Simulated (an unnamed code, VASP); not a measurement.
# Two plane-wave programs on NaBe5H

Contents of INCAR:

```
SYSTEM = NaBe5H
ALGO = Normal
EDIFF = 1E-7
EDIFFG = -0.04
ENCUT = 600
GGA = PE
IBRION = 2
ISIF = 3
ISMEAR = 0
LASPH = .TRUE.
LCHARG = .FALSE.
LREAL = .FALSE.
LWAVE = .FALSE.
NELM = 80
NSW = 90
PREC = Accurate
SIGMA = 0.1
```

Contents of KPOINTS:

```
k-points
0
G
  6 6 4
  0 0 0
```

File POSCAR:

```
NaBe5H
1.0
    3.9669567400      0.0000000000      0.0000000000
   -1.9834783700      3.4354853100      0.0000000000
    0.0000000000      0.0000000000      5.8325664900
Na Be H
1 5 1
Direct
    0.0000000000      0.0000000000      0.5000000000
    0.5000000000      0.0000000000      0.5000000000
    0.0000000000      0.5000000000      0.5000000000
    0.5000000000      0.5000000000      0.5000000000
    0.0000000000      0.0000000000      0.1724799600
    0.0000000000      0.0000000000      0.8275200400
    0.0000000000      0.0000000000      0.0000000000
```

Input for the unnamed code:

```yaml
crystal:
  lattice:
    - [3.96695674, 0.0, 0.0]
    - [-1.98347837, 3.43548531, 0.0]
    - [0.0, 0.0, 5.83256649]
  atoms:
    - { symbol: Na, position: [0.0, 0.0, 0.5] }
    - { symbol: Be, position: [0.5, 0.0, 0.5] }
    - { symbol: Be, position: [0.0, 0.5, 0.5] }
    - { symbol: Be, position: [0.5, 0.5, 0.5] }
    - { symbol: Be, position: [0.0, 0.0, 0.17247996] }
    - { symbol: Be, position: [0.0, 0.0, 0.82752004] }
    - { symbol: H, position: [0.0, 0.0, 0.0] }
basis:
  ecutwfc: 420
kpoints:
  mp_grid: { grid: [6, 6, 4] }
hamiltonian:
  xc: pbe
scf:
  occupations: { method: gaussian, width: 0.1 }
  lower_state_search: "off"
output:
  forces: true
  stress: true
  eigenvalues: true
relax:
  adjacent_minimum: "off"
  f_tol: 0.04
  max_steps: 70
  cell: { stress_tol: 0.4 }
```

Alike in both runs: task relaxation of cell and atoms; functional PBE; k mesh 6 × 6 × 4; occupations gaussian, width 0.1 eV; no spin polarisation.

```csv
,VASP,unnamed code
version,VASP 6.6.1,unnamed code
potentials or method,"VASP PAW PBE potentials, release 64 (Na_pv, Be, H), cutoff 600 eV","scalar-relativistic, plane waves, PAW"
valence electrons in the cell,18,20
```

|  | VASP | unnamed code | unnamed code less VASP |
| --- | --- | --- | --- |
| gap on the k mesh at the Fermi level, each at its own relaxed structure (eV) | none | none | - |
| relaxed volume (Å³/atom) | 20.72 | 20.61 | -0.108 |
| relaxed cell length with the largest relative difference (Å) | 7.352 | 7.334 | -0.0185 |

A gap of «none» marks a metal or a gap that the smearing closes. VASP's potentials hold 18 valence electrons a cell and the unnamed code's 20, so a difference there can come from the potentials and not from the codes.

Noted on VASP's run: the volume moved by over 15 %.

Cost of the runs:

- unnamed code: 48 s of wall time on 1 thread of an Arm Neoverse N1, started by `dft run input.yaml --threads 1 --pin off --max-ram 2048MiB --backend cpu --events-out ev --progress --plain --runs-dir out`.

Each run was timed once on a shared host, so it is rough. The unnamed code's time covers its whole relaxation, of 10 steps. The unnamed code was a development build. These times show the scale of the cost.
